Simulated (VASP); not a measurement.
# TePdSe in VASP: a series of runs

The runs below take TePdSe through single point, with PBEsol, r2SCAN, HSE06.

All numbers are computed with VASP 6.6.1; they aren't measurements. Logs are shortened: lines on timing, memory, paths and dates and some standing lists are left out, and cuts for length are marked.

## 1. The cell of the first run

The cell holds a slab with vacuum, 3 atoms: a = 3.843 Å, b = 3.843 Å, c = 30.368 Å, α = 90.00°, β = 90.00°, γ = 120.00°.

## 2. Single point, PBEsol

The input, INCAR:

```
  PREC = Accurate
  ENCUT = 400
  EDIFF = 1E-6
  ISMEAR = -1
  SIGMA = 0.2
  LREAL = False
  LASPH = True
  NELM = 120
  ALGO = Normal
  ISIF = 2
  LWAVE = False
  LCHARG = False
  LDIPOL = True
  IDIPOL = 3
  DIPOL = 0.5 0.5 0.296
  GGA = PS
  NBANDS = 18
  GGA_COMPAT = False
  NELMDL = -8
```

The input, KPOINTS:

```
regular mesh
0
Gamma
  6 6 1
```

The input, POSCAR:

```
TePdSe
1.0
    3.8429870196      0.0000000000      0.0000000000
   -1.9214935098      3.3281243854      0.0000000000
    0.0000000000      0.0000000000     30.3684122128
Pd Se Te
1 1 1
Direct
    0.0000000000      0.0000000000      0.2978295464
    0.3333333333      0.6666666667      0.3402734781
    0.6666666667      0.3333333333      0.2509786902
```

Potentials or basis: VASP PAW PBE potentials, release 64 (Pd, Se, Te).

Run with:

```
> cat potpaw_PBE.64/Pd/POTCAR potpaw_PBE.64/Se/POTCAR potpaw_PBE.64/Te/POTCAR > POTCAR
> mpirun -np 1 vasp_std > vasp.out
```

OUTCAR:

```text
PREC = Accurate
   ENCUT = 400
   EDIFF = 1E-6
   ISMEAR = -1
   LREAL = False
   LASPH = True
   NELM = 120
   ISIF = 2
   GGA = PS
   NELMDL = -8

 ion  position               nearest neighbor table
   1  0.000  0.000  0.298-   2 2.57   2 2.57   2 2.57   3 2.64   3 2.64   3 2.64
   2  0.333  0.667  0.340-   1 2.57   1 2.57   1 2.57
   3  0.667  0.333  0.251-   1 2.64   1 2.64   1 2.64

  LATTYP: Found a hexagonal cell.
 ALAT       =     3.8429870196
 C/A-ratio  =     7.9022937257

  Lattice vectors:

 A1 = (   3.8429870196,   0.0000000000,   0.0000000000)
 A2 = (  -1.9214935098,   3.3281243854,   0.0000000000)
 A3 = (   0.0000000000,   0.0000000000,  30.3684122128)

Analysis of symmetry for initial positions (statically):
=====================================================================
 Subroutine PRICEL returns:
 Original cell was already a primitive cell.

 Routine SETGRP: Setting up the symmetry group for a
 hexagonal supercell.

 Subroutine GETGRP returns: Found  6 space group operations
 (whereof  6 operations were pure point group operations)
 out of a pool of 24 trial point group operations.

The static configuration has the point symmetry C_3v.

Analysis of symmetry for dynamics (positions and initial velocities):
=====================================================================
 Subroutine PRICEL returns:
 Original cell was already a primitive cell.

 Routine SETGRP: Setting up the symmetry group for a
 hexagonal supercell.

 Subroutine GETGRP returns: Found  6 space group operations
 (whereof  6 operations were pure point group operations)
 out of a pool of 24 trial point group operations.

The dynamic configuration has the point symmetry C_3v.

 Subroutine INISYM returns: Found  6 space group operations
 (whereof  6 operations are pure point group operations),
 and found     1 'primitive' translations

----------------------------------------------------------------------------------------

                                     Primitive cell

  volume of cell :     388.4101

  direct lattice vectors                    reciprocal lattice vectors
     3.842987020  0.000000000  0.000000000     0.260214254  0.150234770  0.000000000
    -1.921493510  3.328124385  0.000000000     0.000000000  0.300469539  0.000000000
     0.000000000  0.000000000 30.368412213     0.000000000  0.000000000  0.032928952

  length of vectors
     3.842987020  3.842987020 30.368412213     0.300469539  0.300469539  0.032928952

  position of ions in fractional coordinates (direct lattice)
     0.000000000  0.000000000  0.297829546
     0.333333333  0.666666667  0.340273478
     0.666666667  0.333333333  0.250978690

  ion indices of the primitive-cell ions
   primitive index   ion index
                 1           1
                 2           2
                 3           3

----------------------------------------------------------------------------------------

 KPOINTS: regular mesh

Automatic generation of k-mesh.
 Grid dimensions read from file:
 generate k-points for:    6    6    1

 Generating k-lattice:

  Cartesian coordinates                     Fractional coordinates (reciprocal lattice)
     0.043369042  0.025039128  0.000000000     0.166666667  0.000000000  0.000000000
     0.000000000  0.050078257  0.000000000     0.000000000  0.166666667  0.000000000
     0.000000000  0.000000000  0.032928952     0.000000000  0.000000000  1.000000000

  Length of vectors
     0.050078257  0.050078257  0.032928952

  Shift w.r.t. Gamma in fractional coordinates (k-lattice)
     0.000000000  0.000000000  0.000000000

 Subroutine IBZKPT returns following result:
 ===========================================

 Found      7 irreducible k-points:

 Following reciprocal coordinates:
            Coordinates               Weight
  0.000000  0.000000  0.000000      1.000000
  0.166667  0.000000  0.000000      6.000000
  0.333333  0.000000  0.000000      6.000000
  0.500000 -0.000000  0.000000      3.000000
  0.166667  0.166667  0.000000      6.000000
  0.333333  0.166667  0.000000     12.000000
  0.333333  0.333333  0.000000      2.000000
   k-points           NKPTS =      7   k-points in BZ     NKDIM =      7   number of bands    NBANDS=     18
   number of dos      NEDOS =    301   number of ions     NIONS =      3
   total plane-waves  NPLWV = 156800
   dimension x,y,z NGX =    28 NGY =   28 NGZ =  200
   dimension x,y,z NGXF=    56 NGYF=   56 NGZF=  400
   ions per type =               1   1   1
   NGX,Y,Z   is equivalent  to a cutoff of  12.11, 12.11, 10.95 a.u.
   NGXF,Y,Z  is equivalent  to a cutoff of  24.23, 24.23, 21.90 a.u.
 SYSTEM =  unknown system
   PREC   = accura    normal or accurate (medium, high low for compatibility)
   ISTART =      0    job   : 0-new  1-cont  2-samecut
   ICHARG =      2    charge: 1-file 2-atom 10-const
   ISPIN  =      1    spin polarized calculation?
   LNONCOLLINEAR =      F non collinear calculations
   LSORBIT =      F    spin-orbit coupling
   LASPH  =      T    aspherical Exc in radial PAW
   ENCUT  =  400.0 eV  29.40 Ry    5.42 a.u.   6.27  6.27 49.52*2*pi/ulx,y,z
   NELM   =    120;   NELMIN=  2; NELMDL= -8     # of ELM steps
   EDIFF  = 0.1E-05   stopping-criterion for ELM
   LREAL  =      F    real-space projection
   EDIFFG = 0.1E-04   stopping-criterion for IOM
   NSW    =      0    number of steps for IOM
   IBRION =     -1    ionic relax: 0-MD 1-quasi-New 2-CG
   NFREE  =      0    steps in history (QN), initial steepest desc. (CG)
   ISIF   =      2    stress and relaxation
   ISYM   =      2    0-nonsym 1-usesym 2-fastsym
   POTIM  = 0.5000    time-step for ionic-motion
   TEBEG  =    0.0;   TEEND  =   0.0 temperature during run
   PSTRESS=    0.0 pullay stress
   NELECT =      22.0000    total number of electrons
   NUPDOWN=      -1.0000    fix difference up-down
   EMIN   =  10.00;   EMAX   =-10.00  energy-range for DOS
   EFERMI =   0.00;   METHOD = LEGACY
   ISMEAR =    -1;   SIGMA  =   0.20  broadening in eV -4-tet -1-fermi 0-gaus
   EFERMI_NEDOS =   21; number of points for ismear=-14 and -15
   IALGO  =     38    algorithm
   IMIX   =      4    mixing-type and parameters
     AMIX     =   0.40;   BMIX     =  1.00
     AMIX_MAG =   1.60;   BMIX_MAG =  1.00
  volume/ion in A,a.u.               =     129.47       873.71
  Fermi-wavevector in a.u.,A,eV,Ry     =   0.628713  1.188095  5.378106  0.395280
  Thomas-Fermi vector in A             =   1.690752
   LORBIT       =      0    0 simple, 1 ext, 2 COOP (PROOUT), +10 PAW based schemes
   GGA     = PS    functional components
   LHFCALC =     F    Hartree Fock is set to
   AEXX    =    0.0000 exact exchange contribution
   IVDW    =     0    specifies the selected vdW correction
   LEPSILON=     F    determine dielectric tensor
   LRPA    =     F    only Hartree local field effects (RPA)
 non-spin polarized calculation
  energy-cutoff  :      400.00
  volume of cell :      388.41
 maximum number of plane-waves:      7131
 NGX is ok and might be reduce to    28
   NGX = 13   NGY = 13   NGZ = 99

 number of electron      21.9999990 magnetization

 dipolmoment           0.000000      0.000000      0.052144 electrons x Angstroem

 Free energy of the ion-electron system (eV)
  ---------------------------------------------------
  ext. energy  EPLUGINS =         0.00000000
  ---------------------------------------------------
  free energy    TOTEN  =       -13.99109435 eV

  energy without entropy =      -13.82852941  energy(sigma->0) =      -13.90981188

 E-fermi :  -2.8818     XC(G=0):  -2.3001

 val. band max:       -3.0462475040   @ k =   0.0000   0.0000   0.0000
 cond. band min:      -2.5932491133   @ k =   0.3333   0.3333   0.0000
 fundamental gap:      0.4529983906
 Fermi energy:        -2.8817605258

 k-point     1 :       0.0000    0.0000    0.0000
  band No.  band energies     occupation
      1     -16.4901      2.00000
      2     -14.6446      2.00000
      3      -8.0637      2.00000
      4      -8.0106      2.00000
      5      -8.0106      2.00000
      6      -6.3803      2.00000
[... 10 lines left out ...]
     17       1.9941      0.00000
     18       2.5266      0.00000

 k-point     2 :       0.1667    0.0000    0.0000
  band No.  band energies     occupation
      1     -16.2705      2.00000
      2     -14.5674      2.00000
      3      -8.1071      2.00000
      4      -7.8860      2.00000
      5      -7.7817      2.00000
      6      -6.6446      2.00000
[... 10 lines left out ...]
     17       2.6106      0.00000
     18       2.8370      0.00000

 k-point     3 :       0.3333    0.0000    0.0000
  band No.  band energies     occupation
      1     -15.7981      2.00000
      2     -14.3475      2.00000
      3      -8.2370      2.00000
      4      -7.7004      2.00000
      5      -7.5994      2.00000
      6      -7.0492      2.00000
[... 10 lines left out ...]
     17       3.3351      0.00000
     18       3.5901      0.00000

 k-point     4 :       0.5000   -0.0000    0.0000
  band No.  band energies     occupation
      1     -15.5569      2.00000
      2     -14.1616      2.00000
      3      -8.8146      2.00000
      4      -7.6728      2.00000
      5      -7.2228      2.00000
      6      -6.9175      2.00000
[... 10 lines left out ...]
     17       3.9616      0.00000
     18       4.6242      0.00000

 k-point     5 :       0.1667    0.1667    0.0000
  band No.  band energies     occupation
      1     -15.9223      2.00000
      2     -14.4134      2.00000
      3      -8.0663      2.00000
      4      -7.8197      2.00000
      5      -7.4390      2.00000
      6      -6.8984      2.00000
[... 10 lines left out ...]
     17       3.1669      0.00000
     18       3.5141      0.00000

 k-point     6 :       0.3333    0.1667    0.0000
  band No.  band energies     occupation
      1     -15.5728      2.00000
      2     -14.1520      2.00000
      3      -8.4183      2.00000
      4      -7.8381      2.00000
      5      -7.2614      2.00000
      6      -6.8670      2.00000
[... 10 lines left out ...]
     17       4.1098      0.00000
     18       4.4240      0.00000

 k-point     7 :       0.3333    0.3333    0.0000
  band No.  band energies     occupation
      1     -15.4788      2.00000
      2     -14.0090      2.00000
      3      -8.1162      2.00000
      4      -7.8033      2.00000
      5      -7.7877      2.00000
      6      -6.7737      2.00000
[... 10 lines left out ...]
     17       5.0464      0.00000
     18       5.3719      0.00000

------------------------ aborting loop because EDIFF is reached ----------------------------------------

 vacuum level on the upper side and lower side of the slab       (xc-potential included)         0.357        -0.366

  FORCE on cell =-STRESS in cart. coord.  units (eV):
  Direction    XX          YY          ZZ          XY          YZ          ZX
  --------------------------------------------------------------------------------------
  -------------------------------------------------------------------------------------
  Total       -0.9668877     -0.9668877     -0.7621381      0.0000000      0.0000000      0.0000000
  in kB       -3.9883759     -3.9883759     -3.1437913      0.0000000      0.0000000      0.0000000
  external PRESSURE =      -3.7068477 kB  Pullay stress =       0.0000000 kB

 VOLUME and BASIS-vectors are now :
 -----------------------------------------------------------------------------
  energy-cutoff  :      400.00
  volume of cell :      388.41
      direct lattice vectors                 reciprocal lattice vectors
     3.842987020  0.000000000  0.000000000     0.260214254  0.150234770  0.000000000
    -1.921493510  3.328124385  0.000000000     0.000000000  0.300469539  0.000000000
     0.000000000  0.000000000 30.368412213     0.000000000  0.000000000  0.032928952

 POSITION                                       TOTAL-FORCE (eV/Angst)
 -----------------------------------------------------------------------------------
      0.00000      0.00000      9.04461        -0.000000      0.000000      0.153802
     -0.00000      2.21875     10.33357         0.000000     -0.000000     -0.341024
      1.92149      1.10937      7.62182        -0.000000      0.000000      0.187222
 -----------------------------------------------------------------------------------
    total drift:                                0.000000     -0.000000      0.000617

  FREE ENERGIE OF THE ION-ELECTRON SYSTEM (eV)
  ---------------------------------------------------
  free  energy   TOTEN  =       -13.9910943454 eV

  energy  without entropy=      -13.8285294073  energy(sigma->0) =      -13.90981188

 vacuum level on the upper side and lower side of the slab         2.402         1.664
```

It took 2 min on 1 thread of AMD EPYC 7R43 (Zen 3), shared host; peak memory 0.36 GiB.

What came out:

* Free energy: -13.9911 eV
* Largest force: 0.341 eV/Å
* Band gap on the k mesh: 0.45 eV (least direct gap 1.02 eV)

Forces on the atoms (eV/Å):
```
Pd   0.000  0.000  0.154
Se   0.000  0.000 -0.341
Te   0.000  0.000  0.187
```

Levels at points of the mesh, in eV from the valence-band top:
```csv
k point,band 9,band 10,band 11,band 12,band 13,band 14
"(0.00, 0.00, 0.00)",-0.72,0.00,0.00,2.04,2.04,3.98
"(0.50, 0.00, 0.00)",-2.45,-1.92,-1.62,1.29,1.71,4.17
```

Caveat: semilocal functionals underestimate gaps, and a narrow one can read as zero; the PAW data sets were made with another functional, which shifts forces and pressure a little; spin-orbit coupling is left out, which moves the levels of the heavy elements.

## 3. Single point, r2SCAN

POSCAR is that of step 2.

The input, INCAR.step1:

```
ALGO     = Normal         # electronic algorithm
DIPOL    = 0.5 0.5 0.296
EDIFF    = 1E-5           # SCF threshold, eV
ENCUT    = 440            # plane-wave cutoff, eV
GGA      = PE             # functional
GGA_COMPAT= F            
IDIPOL   = 3            
ISMEAR   = 0              # smearing method
LASPH    = T              # aspherical terms in the spheres
LCHARG   = F              # write CHGCAR
LDIPOL   = T            
LREAL    = F              # projectors in reciprocal space
LWAVE    = T              # write WAVECAR
NBANDS   = 18             # bands
NELM     = 120            # most SCF steps
NELMDL   = -8           
PREC     = Accurate       # precision mode
SIGMA    = 0.01           # smearing width, eV
```

The input, INCAR.step2:

```
ALGO     = Normal         # electronic algorithm
DIPOL    = 0.5 0.5 0.296
EDIFF    = 1E-6           # SCF threshold, eV
ENCUT    = 440            # plane-wave cutoff, eV
GGA_COMPAT= F            
IDIPOL   = 3            
ISIF     = 2              # what is computed and relaxed
ISMEAR   = 0              # smearing method
ISTART   = 1            
LASPH    = T              # aspherical terms in the spheres
LCHARG   = F              # write CHGCAR
LDIPOL   = T            
LMIXTAU  = T            
LREAL    = F              # projectors in reciprocal space
LWAVE    = F              # write WAVECAR
METAGGA  = R2SCAN         # meta-GGA
NBANDS   = 18             # bands
NELM     = 120            # most SCF steps
PREC     = Accurate       # precision mode
SIGMA    = 0.01           # smearing width, eV
```

The input, KPOINTS:

```
k-points
0
Gamma
  6 6 1
```

Potentials or basis: VASP PAW PBE potentials, release 64 (Pd, Se, Te).

Run with:

```
> cat potpaw_PBE.64/Pd/POTCAR potpaw_PBE.64/Se/POTCAR potpaw_PBE.64/Te/POTCAR > POTCAR
> cp INCAR.step1 INCAR
> mpirun -np 1 vasp_std > vasp.out
> cp INCAR.step2 INCAR
> mpirun -np 1 vasp_std > vasp.out
```

Wall time 8.5 min (1 thread of AMD EPYC 7R43 (Zen 3), shared host); peak memory 0.42 GiB.

The run converged. Its results:

```yaml
Free_energy: -63.4020 eV
Largest_force: 0.018 eV/Å
Band_gap_on_the_k_mesh: 0.56 eV (least direct gap 1.19 eV)
```

Forces in eV/Å, atoms in the order of the input:
```
Pd   0.000  0.000 -0.015
Se   0.000  0.000 -0.003
Te   0.000  0.000  0.018
```

Levels at points of the mesh, in eV from the valence-band top:
```tsv
k point	band 8	band 9	band 10	band 11	band 12	band 13	band 14	band 15
(0.00, 0.00, 0.00)	-1.95	-0.68	0.00	0.00	2.14	2.14	4.52	5.09
(0.50, 0.00, 0.00)	-3.11	-2.57	-1.97	-1.63	1.41	1.82	4.64	6.01
```

Caveat: semilocal functionals underestimate gaps, and a narrow one can read as zero; the PAW data sets were made with another functional, which shifts forces and pressure a little; spin-orbit coupling is left out, which moves the levels of the heavy elements.

(Part 1 of 2 ends here.)
